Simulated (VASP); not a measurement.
# BP (Imm2) in VASP: further runs

Runs on BP. Level: PBE. Tasks: single point, relaxation of cell and atoms.

Everything below comes from runs of VASP 6.6.1. Logs are shortened: lines on timing, memory, paths and dates and some standing lists are left out, and cuts for length are marked.

### 1 The cell of the first run

Symmetry: Imm2, No. 44, orthorhombic system. The conventional cell has a = 3.204 Å, b = 5.573 Å, c = 5.564 Å, α = 90.00°, β = 90.00°, γ = 90.00°. B (site symmetry m) has 1 B at 1.81 Å and 3 P at 1.95 to 2.00 Å within 2.4 Å. Within 2.6 Å of P (site symmetry m) lie 3 B at 1.95 to 2.00 Å and 1 P at 2.23 Å.

### 2 Single point, PBE

Input file INCAR:

```
  PREC = Accurate
  ENCUT = 520
  EDIFF = 1E-6
  ISMEAR = 0
  SIGMA = 0.01
  LREAL = F
  LASPH = T
  NELM = 100
  ALGO = Normal
  ISIF = 2
  LWAVE = F
  LCHARG = F
  GGA = PE
  NBANDS = 16
```

Input file KPOINTS:

```
regular mesh
0
Gamma
  12 12 12
```

Input file POSCAR:

```
BP
1.0
   -1.6018598483      2.7867355196      2.7819142287
    1.6018598483     -2.7867355196      2.7819142287
    1.6018598483      2.7867355196     -2.7819142287
B P
2 2
Direct
    0.4142736619      0.7523295423      0.6619441196
    0.0903854226      0.7523295423      0.3380558804
    0.4098574159      0.1094925640      0.3003648519
    0.8091277121      0.1094925640      0.6996351481
```

Potentials or basis: VASP PAW PBE potentials, release 64 (B, P).

Command:

```bash
$ cat potpaw_PBE.64/B/POTCAR potpaw_PBE.64/P/POTCAR > POTCAR
$ mpirun -np 1 vasp_std > vasp.out
```

OUTCAR:

```text
PREC = Accurate
   ENCUT = 520
   EDIFF = 1E-6
   ISMEAR = 0
   LREAL = F
   LASPH = T
   NELM = 100
   ISIF = 2
   GGA = PE

 ion  position               nearest neighbor table
   1  0.414  0.752  0.662-   2 1.81   3 1.95   3 1.95   4 2.00
   2  0.090  0.752  0.338-   1 1.81   4 1.95   4 1.95   3 2.00
   3  0.410  0.109  0.300-   1 1.95   1 1.95   2 2.00   4 2.23
   4  0.809  0.109  0.700-   2 1.95   2 1.95   1 2.00   3 2.23

  LATTYP: Found a body centered orthorhombic cell.
 ALAT       =     3.2037196966
 B/A-ratio  =     1.7366776698
 C/A-ratio  =     1.7396874780

  Lattice vectors:

 A1 = (   1.6018598483,  -2.7867355196,  -2.7819142287)
 A2 = (  -1.6018598483,  -2.7867355196,   2.7819142287)
 A3 = (  -1.6018598483,   2.7867355196,  -2.7819142287)

Analysis of symmetry for initial positions (statically):
=====================================================================
 Subroutine PRICEL returns:
 Original cell was already a primitive cell.

 Routine SETGRP: Setting up the symmetry group for a
 body centered orthorhombic supercell.

 Subroutine GETGRP returns: Found  4 space group operations
 (whereof  4 operations were pure point group operations)
 out of a pool of  8 trial point group operations.

The static configuration has the point symmetry C_2v.

Analysis of symmetry for dynamics (positions and initial velocities):
=====================================================================
 Subroutine PRICEL returns:
 Original cell was already a primitive cell.

 Routine SETGRP: Setting up the symmetry group for a
 body centered orthorhombic supercell.

 Subroutine GETGRP returns: Found  4 space group operations
 (whereof  4 operations were pure point group operations)
 out of a pool of  8 trial point group operations.

The dynamic configuration has the point symmetry C_2v.

 Subroutine INISYM returns: Found  4 space group operations
 (whereof  4 operations are pure point group operations),
 and found     1 'primitive' translations

----------------------------------------------------------------------------------------

                                     Primitive cell

  volume of cell :      49.6734

  direct lattice vectors                    reciprocal lattice vectors
    -1.601859848  2.786735520  2.781914229     0.000000000  0.179421404  0.179732357
     1.601859848 -2.786735520  2.781914229     0.312137170  0.000000000  0.179732357
     1.601859848  2.786735520 -2.781914229     0.312137170  0.179421404  0.000000000

  length of vectors
     4.250987721  4.250987721  4.250987721     0.253960155  0.360185137  0.360030073

  position of ions in fractional coordinates (direct lattice)
     0.414273662  0.752329542  0.661944120
     0.090385423  0.752329542  0.338055880
     0.409857416  0.109492564  0.300364852
     0.809127712  0.109492564  0.699635148

  ion indices of the primitive-cell ions
   primitive index   ion index
                 1           1
                 2           2
                 3           3
                 4           4

----------------------------------------------------------------------------------------

 KPOINTS: regular mesh

Automatic generation of k-mesh.
 Grid dimensions read from file:
 generate k-points for:   12   12   12

 Generating k-lattice:

  Cartesian coordinates                     Fractional coordinates (reciprocal lattice)
     0.000000000  0.014951784  0.014977696     0.083333333  0.000000000  0.000000000
     0.026011431  0.000000000  0.014977696     0.000000000  0.083333333  0.000000000
     0.026011431  0.014951784  0.000000000     0.000000000  0.000000000  0.083333333

  Length of vectors
     0.021163346  0.030015428  0.030002506

  Shift w.r.t. Gamma in fractional coordinates (k-lattice)
     0.000000000  0.000000000  0.000000000

 Subroutine IBZKPT returns following result:
 ===========================================

 Found    280 irreducible k-points:

 Following reciprocal coordinates:
            Coordinates               Weight
  0.000000  0.000000  0.000000      1.000000
  0.083333  0.000000  0.000000      4.000000
  0.166667  0.000000  0.000000      4.000000
  0.250000  0.000000 -0.000000      4.000000
  0.333333  0.000000  0.000000      4.000000
  0.416667  0.000000 -0.000000      4.000000
[... 16 lines left out ...]
  0.250000  0.166667 -0.000000      8.000000
  0.333333  0.166667  0.000000      8.000000
 [... further k-points ...]
   k-points           NKPTS =    280   k-points in BZ     NKDIM =    280   number of bands    NBANDS=     16
   number of dos      NEDOS =    301   number of ions     NIONS =      4
   total plane-waves  NPLWV =  32768
   dimension x,y,z NGX =    32 NGY =   32 NGZ =   32
   dimension x,y,z NGXF=    64 NGYF=   64 NGZF=   64
   ions per type =               2   2
   NGX,Y,Z   is equivalent  to a cutoff of  12.51, 12.51, 12.51 a.u.
   NGXF,Y,Z  is equivalent  to a cutoff of  25.03, 25.03, 25.03 a.u.
 SYSTEM =  unknown system
   PREC   = accura    normal or accurate (medium, high low for compatibility)
   ISTART =      0    job   : 0-new  1-cont  2-samecut
   ICHARG =      2    charge: 1-file 2-atom 10-const
   ISPIN  =      1    spin polarized calculation?
   LNONCOLLINEAR =      F non collinear calculations
   LSORBIT =      F    spin-orbit coupling
   LASPH  =      T    aspherical Exc in radial PAW
   ENCUT  =  520.0 eV  38.22 Ry    6.18 a.u.   7.90  7.90  7.90*2*pi/ulx,y,z
   NELM   =    100;   NELMIN=  2; NELMDL= -5     # of ELM steps
   EDIFF  = 0.1E-05   stopping-criterion for ELM
   LREAL  =      F    real-space projection
   EDIFFG = 0.1E-04   stopping-criterion for IOM
   NSW    =      0    number of steps for IOM
   IBRION =     -1    ionic relax: 0-MD 1-quasi-New 2-CG
   NFREE  =      0    steps in history (QN), initial steepest desc. (CG)
   ISIF   =      2    stress and relaxation
   ISYM   =      2    0-nonsym 1-usesym 2-fastsym
   POTIM  = 0.5000    time-step for ionic-motion
   TEBEG  =    0.0;   TEEND  =   0.0 temperature during run
   PSTRESS=    0.0 pullay stress
   NELECT =      16.0000    total number of electrons
   NUPDOWN=      -1.0000    fix difference up-down
   EMIN   =  10.00;   EMAX   =-10.00  energy-range for DOS
   EFERMI =   0.00;   METHOD = LEGACY
   ISMEAR =     0;   SIGMA  =   0.01  broadening in eV -4-tet -1-fermi 0-gaus
[... 42 lines left out ...]
      2      -2.8008      2.00000
      3       0.2430      2.00000
      4       0.2848      2.00000
      5       2.1958      2.00000
      6       4.8684      2.00000
[... 8 lines left out ...]
     15      15.1239      0.00000
     16      16.9270      0.00000

 k-point     2 :       0.0833    0.0000    0.0000
  band No.  band energies     occupation
      1      -8.5034      2.00000
      2      -3.0218      2.00000
      3       0.2467      2.00000
      4       0.3195      2.00000
      5       2.4708      2.00000
      6       4.7762      2.00000
[... 8 lines left out ...]
     15      15.2329      0.00000
     16      17.0846      0.00000

 k-point     3 :       0.1667    0.0000    0.0000
  band No.  band energies     occupation
      1      -8.3504      2.00000
      2      -3.5761      2.00000
      3       0.2718      2.00000
      4       0.4628      2.00000
      5       3.0915      2.00000
      6       4.6157      2.00000
[... 8 lines left out ...]
     15      15.5467      0.00000
     16      17.5093      0.00000

 k-point     4 :       0.2500    0.0000   -0.0000
  band No.  band energies     occupation
      1      -8.1018      2.00000
      2      -4.2744      2.00000
      3       0.3516      2.00000
      4       0.7044      2.00000
      5       3.7058      2.00000
      6       4.4336      2.00000
[... 8 lines left out ...]
     15      15.9871      0.00000
     16      17.3062      0.00000

 k-point     5 :       0.3333    0.0000    0.0000
  band No.  band energies     occupation
      1      -7.7736      2.00000
      2      -4.9795      2.00000
      3       0.4591      2.00000
      4       1.0286      2.00000
      5       3.7383      2.00000
      6       4.1882      2.00000
[... 8 lines left out ...]
     15      15.8013      0.00000
     16      16.8033      0.00000

 k-point     6 :       0.4167    0.0000   -0.0000
  band No.  band energies     occupation
      1      -7.4170      2.00000
      2      -5.5797      2.00000
      3       0.5510      2.00000
      4       1.3876      2.00000
      5       3.1550      2.00000
      6       4.1704      2.00000
[... 8 lines left out ...]
     15      14.7793      0.00000
     16      17.0638      0.00000

 k-point     7 :       0.5000    0.0000   -0.0000
  band No.  band energies     occupation
      1      -7.2205      2.00000
      2      -5.8600      2.00000
      3       0.5875      2.00000
      4       1.5909      2.00000
      5       2.8662      2.00000
      6       4.1339      2.00000
[... 8 lines left out ...]
     15      14.3799      0.00000
     16      17.2083      0.00000

 k-point     8 :       0.0000    0.0833    0.0000
  band No.  band energies     occupation
      1      -8.4505      2.00000
      2      -2.8389      2.00000
      3       0.1847      2.00000
      4       0.4474      2.00000
      5       2.2962      2.00000
      6       4.3294      2.00000
[... 8 lines left out ...]
     15      14.5587      0.00000
     16      17.4122      0.00000

 k-point     9 :       0.0833    0.0833    0.0000
  band No.  band energies     occupation
      1      -8.3488      2.00000
      2      -3.2232      2.00000
      3       0.0087      2.00000
      4       0.7152      2.00000
      5       2.7364      2.00000
      6       4.1686      2.00000
[... 8 lines left out ...]
     15      14.8904      0.00000
     16      17.6651      0.00000
[... 172 lines left out ...]
 k-point    19 :      -0.0833    0.0833    0.0000
  band No.  band energies     occupation
      1      -8.4499      2.00000
      2      -2.8435      2.00000
      3       0.1588      2.00000
      4       0.4792      2.00000
      5       2.3025      2.00000
      6       4.3069      2.00000
[... 8 lines left out ...]
     15      14.5494      0.00000
     16      17.4173      0.00000

 k-point    20 :       0.0000    0.1667   -0.0000
  band No.  band energies     occupation
      1      -8.1414      2.00000
      2      -2.9005      2.00000
      3      -0.0712      2.00000
      4       0.9419      2.00000
      5       2.4403      2.00000
      6       3.1605      2.00000
[... 8 lines left out ...]
     15      14.3696      0.00000
     16      17.2461      0.00000

 k-point    21 :       0.0833    0.1667    0.0000
  band No.  band energies     occupation
      1      -7.9926      2.00000
      2      -3.3532      2.00000
      3      -0.3219      2.00000
      4       1.3046      2.00000
      5       2.6783      2.00000
      6       3.1544      2.00000
[... 8 lines left out ...]
     15      15.2074      0.00000
     16      16.3483      0.00000

 k-point    22 :       0.1667    0.1667   -0.0000
  band No.  band energies     occupation
      1      -7.7505      2.00000
      2      -3.9848      2.00000
      3      -0.3608      2.00000
      4       1.5315      2.00000
      5       2.5816      2.00000
      6       3.4119      2.00000
[... 8 lines left out ...]
     15      15.3899      0.00000
     16      16.1636      0.00000

 k-point    23 :       0.2500    0.1667   -0.0000
  band No.  band energies     occupation
      1      -7.4315      2.00000
      2      -4.6521      2.00000
      3      -0.2901      2.00000
      4       1.7128      2.00000
      5       2.4604      2.00000
      6       3.2585      2.00000
[... 8 lines left out ...]
     15      15.4411      0.00000
     16      16.3250      0.00000

 k-point    24 :       0.3333    0.1667    0.0000
  band No.  band energies     occupation
      1      -7.0870      2.00000
      2      -5.2294      2.00000
      3      -0.2043      2.00000
      4       1.8862      2.00000
      5       2.4068      2.00000
      6       2.9401      2.00000
[... 8 lines left out ...]
     15      15.1056      0.00000
     16      15.5921      0.00000

 [... further k-points ...]
[... 5 lines left out ...]
  --------------------------------------------------------------------------------------
  -------------------------------------------------------------------------------------
  Total       -0.0560733     -0.0851490     -0.0478382      0.0000000      0.0000000      0.0000000
  in kB       -1.8086014     -2.7464142     -1.5429845      0.0000000      0.0000000      0.0000000
  external PRESSURE =      -2.0326667 kB  Pullay stress =       0.0000000 kB

 VOLUME and BASIS-vectors are now :
 -----------------------------------------------------------------------------
  energy-cutoff  :      520.00
  volume of cell :       49.67
      direct lattice vectors                 reciprocal lattice vectors
    -1.601859848  2.786735520  2.781914229     0.000000000  0.179421404  0.179732357
     1.601859848 -2.786735520  2.781914229     0.312137170  0.000000000  0.179732357
     1.601859848  2.786735520 -2.781914229     0.312137170  0.179421404  0.000000000

 POSITION                                       TOTAL-FORCE (eV/Angst)
 -----------------------------------------------------------------------------------
      1.60186      0.90259      1.40392        -0.000000      0.005474      0.000261
      1.60186     -0.90259      1.40392        -0.000000     -0.005474      0.000261
      0.00000      1.67407      0.60920         0.000000      0.027229     -0.000261
     -0.00000      3.89940      0.60920        -0.000000     -0.027229     -0.000261
 -----------------------------------------------------------------------------------
    total drift:                               -0.000000     -0.000000      0.000139

  FREE ENERGIE OF THE ION-ELECTRON SYSTEM (eV)
  ---------------------------------------------------
  free  energy   TOTEN  =       -24.9479503406 eV

  energy  without entropy=      -24.9479503406  energy(sigma->0) =      -24.94795034
```

Wall time 2.4 min (1 thread of Intel Xeon Platinum 8259CL at 2.50GHz (Skylake/Cascade Lake), shared host); peak memory 0.3 GiB.

What came out:

- Free energy: -24.9480 eV
- Pressure: -0.2 GPa
- Largest force: 0.027 eV/Å
- Band gap on the k mesh: 0.23 eV, indirect (least direct gap 1.13 eV)

Forces in eV/Å, atoms in the order of the input:
```
B    0.000  0.005  0.000
B    0.000 -0.005  0.000
P    0.000  0.027  0.000
P    0.000 -0.027  0.000
```

A k mesh can miss the band edges.

### 3 Relaxation of cell and atoms, PBE

Input file INCAR:

```
SYSTEM = BP
ALGO = Normal ; EDIFF = 1E-6
EDIFFG = -0.01 ; ENCUT = 600
GGA = PE ; IBRION = 2
ISIF = 3 ; ISMEAR = 0
LASPH = .TRUE. ; LCHARG = .FALSE.
LREAL = .FALSE. ; LWAVE = .FALSE.
NELM = 100 ; NSW = 100
PREC = Accurate ; SIGMA = 0.01
```

Input file KPOINTS:

```
k-points
0
G
  12 12 12
  0 0 0
```

Input file POSCAR:

```
BP
1.0
   -1.6028052391      2.7850573584      2.7820952142
    1.6028052391     -2.7850573584      2.7820952142
    1.6028052391      2.7850573584     -2.7820952142
B P
2 2
Direct
    0.4146460912      0.7523228456      0.6623232456
    0.0899995999      0.7523228456      0.3376767544
    0.4097869640      0.1094992607      0.3002877033
    0.8092115575      0.1094992607      0.6997122967
```

Potentials or basis: VASP PAW PBE potentials, release 64 (B, P).

Command:

```bash
$ cat potpaw_PBE.64/B/POTCAR potpaw_PBE.64/P/POTCAR > POTCAR
$ mpirun -np 1 vasp_std > vasp.out
```

Run time: 6.3 min. Hardware: 1 thread of Intel Xeon Platinum 8259CL at 2.50GHz (Skylake/Cascade Lake), shared host; peak memory 0.35 GiB.

The run converged. Its results:

- Free energy: -24.9507 eV
- Relaxed volume: 12.40 Å³/atom
- Relaxed cell: a = 4.249 Å, b = 4.249 Å, c = 4.249 Å, α = 135.73°, β = 98.10°, γ = 98.22°
- Space group after relaxing (to 0.05 Å): Imm2 (No. 44)
- Energy gained by relaxing: 0.0 meV/atom
- Ionic steps: 5
- Pressure after relaxing: 0.0 GPa
- Largest force after relaxing: 0.004 eV/Å
- Band gap on the k mesh: 0.23 eV, indirect (least direct gap 1.13 eV)

Forces on the atoms (eV/Å):
```
B    0.000 -0.003  0.000
B    0.000  0.003  0.000
P    0.000  0.004  0.000
P    0.000 -0.004  0.000
```

Step by step:
| step | energy change (eV) | largest force (eV/Å) | pressure (GPa) | volume (Å³) |
| --- | --- | --- | --- | --- |
| 1 | 0.0000 | 0.0397 | -0.24 | 49.68 |
| 2 | -0.0001 | 0.0343 | 0.21 | 49.54 |
| 3 | -0.0002 | 0.0062 | 0.02 | 49.60 |
| 4 | -0.0002 | 0.0065 | 0.02 | 49.60 |
| 5 | -0.0002 | 0.0035 | 0.02 | 49.60 |

Final structure:
```
B P
1.0
    -1.60105    2.78477    2.78129
     1.60105   -2.78477    2.78129
     1.60105    2.78477   -2.78129
B P
2 2
Direct
  0.41442 0.75234 0.66208
  0.09026 0.75234 0.33792
  0.40997 0.10948 0.30049
  0.80899 0.10948 0.69951
```

Levels at points of the mesh, in eV from the valence-band top:
| k point | band 5 | band 6 | band 7 | band 8 | band 9 | band 10 | band 11 | band 12 |
| --- | --- | --- | --- | --- | --- | --- | --- | --- |
| (0.00, 0.00, 0.00) | -5.07 | -2.39 | -2.39 | -0.94 | 1.88 | 2.22 | 2.36 | 3.28 |
| (0.50, 0.00, 0.00) | -4.39 | -3.12 | -2.97 | -2.52 | 2.39 | 2.76 | 2.88 | 5.68 |
| (0.00, 0.50, 0.00) | -6.52 | -4.61 | -3.55 | -2.34 | 1.24 | 3.69 | 3.86 | 4.51 |
| (0.50, 0.50, 0.00) | -6.34 | -5.01 | -3.80 | -1.97 | 0.70 | 3.14 | 4.83 | 4.92 |
| (0.50, 0.50, 0.50) | -4.42 | -0.58 | -0.26 | 0.00 | 1.13 | 3.86 | 5.32 | 5.86 |

A k mesh can miss the band edges.

### 4 Single point, PBE

Input file INCAR:

```
PREC = Accurate
ENCUT = 520
EDIFF = 1E-7
ISMEAR = 0
SIGMA = 0.2
LREAL = False
LASPH = True
NELM = 100
ALGO = Normal
ISIF = 2
LWAVE = False
LCHARG = False
GGA = PE
NBANDS = 26
```

Input file KPOINTS:

```
Automatic mesh
0
Gamma
  6 6 6
```

Input file POSCAR:

```
BP
1.0
    1.6018598483      2.7867355196     -2.7819142287
   -1.6018598483      2.7867355196      2.7819142287
    4.8055795449     -2.7867355196      2.7819142287
B P
4 4
Direct
    0.2857793485      0.4142736619      0.3761647711
    0.7857793485      0.4142736619      0.8761647711
    0.9618911092      0.0903854226      0.3761647711
    0.4618911092      0.0903854226      0.8761647711
    0.2456185699      0.4098574159      0.0547462820
    0.7456185699      0.4098574159      0.5547462820
    0.6448888661      0.8091277121      0.0547462820
    0.1448888661      0.8091277121      0.5547462820
```

Command:

```bash
$ cat potpaw_PBE.64/B/POTCAR potpaw_PBE.64/P/POTCAR > POTCAR
$ mpirun -np 1 vasp_std > vasp.out
```

Wall time 2.3 min (1 thread of Intel Xeon Platinum 8259CL at 2.50GHz (Skylake/Cascade Lake), shared host); peak memory 0.28 GiB.

The run converged. Its results:

```
Free energy            : -49.8962 eV
Pressure               : -0.2 GPa
Largest force          : 0.026 eV/Å
Band gap on the k mesh : 0.23 eV
```

Forces in eV/Å, atoms in the order of the input:
```
B    0.000  0.007  0.005
B    0.000  0.007  0.005
B    0.000 -0.007  0.005
B    0.000 -0.007  0.005
P    0.000  0.025 -0.005
P    0.000  0.025 -0.005
P    0.000 -0.025 -0.005
P    0.000 -0.025 -0.005
```

Stress tensor (GPa, compression positive):
```
-0.19  0.00  0.00
 0.00 -0.29  0.00
 0.00  0.00 -0.19
```

Levels at points of the mesh, in eV from the valence-band top:
```
           k point  band 13  band 14  band 15  band 16  band 17  band 18  band 19  band 20
(0.00, 0.00, 0.00)    -2.39    -2.39    -2.33    -0.94     1.24     1.88     2.21     2.36
(0.50, 0.00, 0.00)    -3.23    -3.23    -2.40    -2.40     1.73     1.73     3.00     3.00
(0.00, 0.50, 0.00)    -3.12    -2.97    -2.52    -1.97     0.69     2.38     2.76     2.87
(0.50, 0.50, 0.00)    -1.66    -1.66    -1.53    -1.53     3.89     3.89     4.37     4.37
(0.00, 0.00, 0.50)    -4.23    -4.23    -2.31    -2.31     1.09     1.09     2.25     2.25
(0.50, 0.50, 0.50)    -2.33    -0.58    -0.26     0.00     1.13     1.24     3.69     3.85
```

A k mesh can miss the band edges.

### 5 Summary

| task | cell | k mesh | cutoff (eV) | smearing | gap on the mesh (eV) | pressure (GPa) | largest force (eV/Å) |
| --- | --- | --- | --- | --- | --- | --- | --- |
| single point | a = 4.251 Å, angles 135.7, 98.1, 98.2°, 4 atoms | 12 × 12 × 12 | 520 | gaussian 0.01 eV | 0.23 | -0.2 | 0.03 |
| relaxation of cell and atoms | relaxed from a = 4.250 Å, angles 135.7, 98.1, 98.2°, 4 atoms | 12 × 12 × 12 | 600 | gaussian 0.01 eV | 0.23 | 0.0 | - |
| single point | a = 4.251, b = 4.251, c = 6.213 Å, angles 107.0, 107.2, 98.1°, 8 atoms | 6 × 6 × 6 | 520 | gaussian 0.2 eV | 0.23 | -0.2 | 0.03 |

Alike in all rows: level PBE; potentials or basis VASP PAW PBE potentials, release 64 (B, P); no spin polarisation.

Absolute energies hang on the potentials; compare differences alone.
